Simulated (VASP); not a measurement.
# Na (Cmmm) in VASP: single point with PBEsol

Aim: the single point of Na with PBEsol.

Everything below comes from runs of VASP 6.6.1. Logs are shortened: lines on timing, memory, paths and dates and some standing lists are left out, and cuts for length are marked.

## 1. The cell of the first run

The typed cell holds 5 atoms: a = 4.862 Å, b = 4.862 Å, c = 8.732 Å, α = 90.00°, β = 90.00°, γ = 89.99°.

## 2. Single point, PBEsol

INCAR

```
SYSTEM = Na
PREC = Accurate
ENCUT = 520
EDIFF = 1E-6
ISMEAR = 0
SIGMA = 0.1
LREAL = .False.
LASPH = .True.
NELM = 80
ALGO = Fast
ISIF = 2
LWAVE = .False.
LCHARG = .False.
GGA = PS
NBANDS = 26
```

KPOINTS

```
regular mesh
0
Gamma
  8 8 4
  0 0 0
```

POSCAR

```
Na
1.0
    3.4382018081     -3.4377506215      0.0000000000
    3.4382018081      3.4377506215      0.0000000000
    0.0000000000      0.0000000000      8.7317202043
Na
5
Direct
    0.5000000000      0.0000000000      0.3060835205
    0.0000000000      0.5000000000      0.6939164795
    0.0000000000      0.5000000000      0.3060835205
    0.5000000000      0.0000000000      0.6939164795
    0.0000000000      0.0000000000      0.0000000000
```

Potentials or basis: VASP PAW PBE potentials, release 64 (Na_pv).

Started as:

```
cat potpaw_PBE.64/Na_pv/POTCAR > POTCAR
mpirun -np 1 vasp_std > vasp.out
```

OUTCAR:

```text
SYSTEM = Na
   PREC = Accurate
   ENCUT = 520
   EDIFF = 1E-6
   ISMEAR = 0
   LREAL = .False.
   LASPH = .True.
   NELM = 80
   ISIF = 2
   GGA = PS

 ion  position               nearest neighbor table
   1  0.500  0.000  0.306-
   2  0.000  0.500  0.694-
   3  0.000  0.500  0.306-
   4  0.500  0.000  0.694-
   5  0.000  0.000  0.000-

  LATTYP: Found a base centered orthorhombic cell.
 ALAT       =     6.8755012430
 B/A-ratio  =     1.0001312447
 C/A-ratio  =     1.2699758019

  Lattice vectors:

 A1 = (  -3.4382018081,  -3.4377506215,   0.0000000000)
 A2 = (   3.4382018081,  -3.4377506215,   0.0000000000)
 A3 = (   0.0000000000,   0.0000000000,   8.7317202043)

Analysis of symmetry for initial positions (statically):
=====================================================================
 Subroutine PRICEL returns:
 Original cell was already a primitive cell.

 Routine SETGRP: Setting up the symmetry group for a
 base centered orthorhombic supercell.

 Subroutine GETGRP returns: Found  8 space group operations
 (whereof  8 operations were pure point group operations)
 out of a pool of  8 trial point group operations.

The static configuration has the point symmetry D_2h.

Analysis of symmetry for dynamics (positions and initial velocities):
=====================================================================
 Subroutine PRICEL returns:
 Original cell was already a primitive cell.

 Routine SETGRP: Setting up the symmetry group for a
 base centered orthorhombic supercell.

 Subroutine GETGRP returns: Found  8 space group operations
 (whereof  8 operations were pure point group operations)
 out of a pool of  8 trial point group operations.

The dynamic configuration has the point symmetry D_2h.

 Subroutine INISYM returns: Found  8 space group operations
 (whereof  8 operations are pure point group operations),
 and found     1 'primitive' translations

----------------------------------------------------------------------------------------

                                     Primitive cell

  volume of cell :     206.4123

  direct lattice vectors                    reciprocal lattice vectors
     3.438201808 -3.437750622  0.000000000     0.145424855 -0.145443941  0.000000000
     3.438201808  3.437750622  0.000000000     0.145424855  0.145443941  0.000000000
     0.000000000  0.000000000  8.731720204     0.000000000  0.000000000  0.114524971

  length of vectors
     4.862032601  4.862032601  8.731720204     0.205675299  0.205675299  0.114524971

  position of ions in fractional coordinates (direct lattice)
     0.500000000  1.000000000  0.306083521
     1.000000000  0.500000000  0.693916479
     1.000000000  0.500000000  0.306083521
     0.500000000  1.000000000  0.693916479
     0.000000000  0.000000000  0.000000000

  ion indices of the primitive-cell ions
   primitive index   ion index
                 1           1
                 2           2
                 3           3
                 4           4
                 5           5

----------------------------------------------------------------------------------------

 KPOINTS: regular mesh

Automatic generation of k-mesh.
 Grid dimensions read from file:
 generate k-points for:    8    8    4

 Generating k-lattice:

  Cartesian coordinates                     Fractional coordinates (reciprocal lattice)
     0.018178107 -0.018180493  0.000000000     0.125000000 -0.000000000  0.000000000
     0.018178107  0.018180493  0.000000000    -0.000000000  0.125000000  0.000000000
     0.000000000  0.000000000  0.028631243     0.000000000  0.000000000  0.250000000

  Length of vectors
     0.025709412  0.025709412  0.028631243

  Shift w.r.t. Gamma in fractional coordinates (k-lattice)
     0.000000000  0.000000000  0.000000000

 Subroutine IBZKPT returns following result:
 ===========================================

 Found     63 irreducible k-points:

 Following reciprocal coordinates:
            Coordinates               Weight
  0.000000  0.000000  0.000000      1.000000
  0.125000  0.000000  0.000000      4.000000
  0.250000  0.000000  0.000000      4.000000
  0.375000  0.000000  0.000000      4.000000
  0.500000  0.000000  0.000000      2.000000
  0.125000  0.125000  0.000000      2.000000
[... 16 lines left out ...]
  0.125000  0.000000  0.250000      8.000000
  0.250000  0.000000  0.250000      8.000000
 [... further k-points ...]
   k-points           NKPTS =     63   k-points in BZ     NKDIM =     63   number of bands    NBANDS=     26
   number of dos      NEDOS =    301   number of ions     NIONS =      5
   total plane-waves  NPLWV =  90720
   dimension x,y,z NGX =    36 NGY =   36 NGZ =   70
   dimension x,y,z NGXF=    72 NGYF=   72 NGZF=  140
   ions per type =               5
   NGX,Y,Z   is equivalent  to a cutoff of  12.31, 12.31, 13.33 a.u.
   NGXF,Y,Z  is equivalent  to a cutoff of  24.62, 24.62, 26.66 a.u.
 SYSTEM =  Na
   PREC   = accura    normal or accurate (medium, high low for compatibility)
   ISTART =      0    job   : 0-new  1-cont  2-samecut
   ICHARG =      2    charge: 1-file 2-atom 10-const
   ISPIN  =      1    spin polarized calculation?
   LNONCOLLINEAR =      F non collinear calculations
   LSORBIT =      F    spin-orbit coupling
   LASPH  =      T    aspherical Exc in radial PAW
   ENCUT  =  520.0 eV  38.22 Ry    6.18 a.u.   9.04  9.04 16.24*2*pi/ulx,y,z
   NELM   =     80;   NELMIN=  2; NELMDL= -5     # of ELM steps
   EDIFF  = 0.1E-05   stopping-criterion for ELM
   LREAL  =      F    real-space projection
   EDIFFG = 0.1E-04   stopping-criterion for IOM
   NSW    =      0    number of steps for IOM
   IBRION =     -1    ionic relax: 0-MD 1-quasi-New 2-CG
   NFREE  =      0    steps in history (QN), initial steepest desc. (CG)
   ISIF   =      2    stress and relaxation
   ISYM   =      2    0-nonsym 1-usesym 2-fastsym
   POTIM  = 0.5000    time-step for ionic-motion
   TEBEG  =    0.0;   TEEND  =   0.0 temperature during run
   PSTRESS=    0.0 pullay stress
   NELECT =      35.0000    total number of electrons
   NUPDOWN=      -1.0000    fix difference up-down
   EMIN   =  10.00;   EMAX   =-10.00  energy-range for DOS
   EFERMI =   0.00;   METHOD = LEGACY
   ISMEAR =     0;   SIGMA  =   0.10  broadening in eV -4-tet -1-fermi 0-gaus
   EFERMI_NEDOS =   21; number of points for ismear=-14 and -15
   IALGO  =     68    algorithm
   IMIX   =      4    mixing-type and parameters
     AMIX     =   0.40;   BMIX     =  1.00
     AMIX_MAG =   1.60;   BMIX_MAG =  1.00
  volume/ion in A,a.u.               =      41.28       278.59
  Fermi-wavevector in a.u.,A,eV,Ry     =   0.906120  1.712318 11.171108  0.821053
  Thomas-Fermi vector in A             =   2.029770
   LORBIT       =      0    0 simple, 1 ext, 2 COOP (PROOUT), +10 PAW based schemes
   GGA     = PS    functional components
   LHFCALC =     F    Hartree Fock is set to
   AEXX    =    0.0000 exact exchange contribution
   IVDW    =     0    specifies the selected vdW correction
   LEPSILON=     F    determine dielectric tensor
   LRPA    =     F    only Hartree local field effects (RPA)
 non-spin polarized calculation
 RMM-DIIS sequential band-by-band and
 Gauss-broadening in eV      SIGMA  =   0.10
  energy-cutoff  :      520.00
  volume of cell :      206.41
 maximum number of plane-waves:      5586
   NGX = 19   NGY = 19   NGZ = 33

 number of electron      34.9999943 magnetization

 Free energy of the ion-electron system (eV)
  ---------------------------------------------------
  ext. energy  EPLUGINS =         0.00000000
  ---------------------------------------------------
  free energy    TOTEN  =        -6.36726786 eV

  energy without entropy =       -6.35537750  energy(sigma->0) =       -6.36132268

 E-fermi :  -0.0097     XC(G=0):  -6.1920

 val. band max:       -0.0313060827   @ k =   0.3750   0.2500   0.2500
 cond. band min:       0.0306731796   @ k =   0.3750   0.0000   0.0000
 fundamental gap:      0.0619792623
 Fermi energy:        -0.0097194783

 k-point     1 :       0.0000    0.0000    0.0000
  band No.  band energies     occupation
      1     -24.9898      2.00000
      2     -24.9884      2.00000
      3     -24.9883      2.00000
      4     -24.9835      2.00000
      5     -24.9834      2.00000
      6     -24.9799      2.00000
[... 18 lines left out ...]
     25       4.5048      0.00000
     26       4.7444      0.00000

 k-point     2 :       0.1250    0.0000    0.0000
  band No.  band energies     occupation
      1     -24.9899      2.00000
      2     -24.9869      2.00000
      3     -24.9868      2.00000
      4     -24.9827      2.00000
      5     -24.9821      2.00000
      6     -24.9806      2.00000
[... 18 lines left out ...]
     25       4.6807      0.00000
     26       4.7884      0.00000

 k-point     3 :       0.2500    0.0000    0.0000
  band No.  band energies     occupation
      1     -24.9899      2.00000
      2     -24.9835      2.00000
      3     -24.9830      2.00000
      4     -24.9815      2.00000
      5     -24.9804      2.00000
      6     -24.9780      2.00000
[... 18 lines left out ...]
     25       4.9480      0.00000
     26       4.9989      0.00000

 k-point     4 :       0.3750    0.0000    0.0000
  band No.  band energies     occupation
      1     -24.9897      2.00000
      2     -24.9842      2.00000
      3     -24.9775      2.00000
      4     -24.9772      2.00000
      5     -24.9764      2.00000
      6     -24.9722      2.00000
[... 18 lines left out ...]
     25       5.1576      0.00000
     26       5.2642      0.00000
[... 496 lines left out ...]
      1     -24.9927      2.00000
      2     -24.9877      2.00000
      3     -24.9877      2.00000
      4     -24.9843      2.00000
      5     -24.9842      2.00000
      6     -24.9798      2.00000
[... 18 lines left out ...]
     25       3.9377      0.00000
     26       4.2838      0.00000

 k-point    23 :       0.1250    0.0000    0.2500
  band No.  band energies     occupation
      1     -24.9924      2.00000
      2     -24.9865      2.00000
      3     -24.9863      2.00000
      4     -24.9831      2.00000
      5     -24.9828      2.00000
      6     -24.9804      2.00000
[... 18 lines left out ...]
     25       4.3136      0.00000
     26       4.9475      0.00000

 k-point    24 :       0.2500    0.0000    0.2500
  band No.  band energies     occupation
      1     -24.9912      2.00000
      2     -24.9836      2.00000
      3     -24.9824      2.00000
      4     -24.9816      2.00000
      5     -24.9795      2.00000
      6     -24.9789      2.00000
[... 18 lines left out ...]
     25       4.2870      0.00000
     26       5.1305      0.00000

 [... further k-points ...]

------------------------ aborting loop because EDIFF is reached ----------------------------------------

  FORCE on cell =-STRESS in cart. coord.  units (eV):
  Direction    XX          YY          ZZ          XY          YZ          ZX
  --------------------------------------------------------------------------------------
  -------------------------------------------------------------------------------------
  Total        0.0074815      0.0099420     -0.0354808     -0.0000000      0.0000000      0.0000000
  in kB        0.0580719      0.0771702     -0.2754031     -0.0000000      0.0000000      0.0000000
  external PRESSURE =      -0.0467203 kB  Pullay stress =       0.0000000 kB

 VOLUME and BASIS-vectors are now :
 -----------------------------------------------------------------------------
  energy-cutoff  :      520.00
  volume of cell :      206.41
      direct lattice vectors                 reciprocal lattice vectors
     3.438201808 -3.437750622  0.000000000     0.145424855 -0.145443941  0.000000000
     3.438201808  3.437750622  0.000000000     0.145424855  0.145443941  0.000000000
     0.000000000  0.000000000  8.731720204     0.000000000  0.000000000  0.114524971

 POSITION                                       TOTAL-FORCE (eV/Angst)
 -----------------------------------------------------------------------------------
      1.71910     -1.71888      2.67264        -0.000000     -0.000000      0.007880
      1.71910      1.71888      6.05908         0.000000     -0.000000     -0.007880
      1.71910      1.71888      2.67264         0.000000      0.000000      0.007880
      1.71910     -1.71888      6.05908         0.000000      0.000000     -0.007880
      0.00000      0.00000      0.00000        -0.000000     -0.000000      0.000000
 -----------------------------------------------------------------------------------
    total drift:                                0.000000      0.000000      0.000000

  FREE ENERGIE OF THE ION-ELECTRON SYSTEM (eV)
  ---------------------------------------------------
  free  energy   TOTEN  =        -6.3672678587 eV

  energy  without entropy=       -6.3553775031  energy(sigma->0) =       -6.36132268
```

Wall time 2.2 min (1 thread of AMD EPYC 9R45 (Zen 5), shared host); peak memory 0.38 GiB.

Results:

```
Free energy            : -6.3673 eV
Pressure               : 0.0 GPa
Largest force          : 0.008 eV/Å
Band gap on the k mesh : zero (an odd number of electrons rules out a gap without spin polarisation)
```

Forces in eV/Å, atoms in the order of the input:
```
Na   0.000  0.000  0.008
Na   0.000  0.000 -0.008
Na   0.000  0.000  0.008
Na   0.000  0.000 -0.008
Na   0.000  0.000  0.000
```

Caveat: the PAW data sets were made with another functional, which shifts forces and pressure a little.
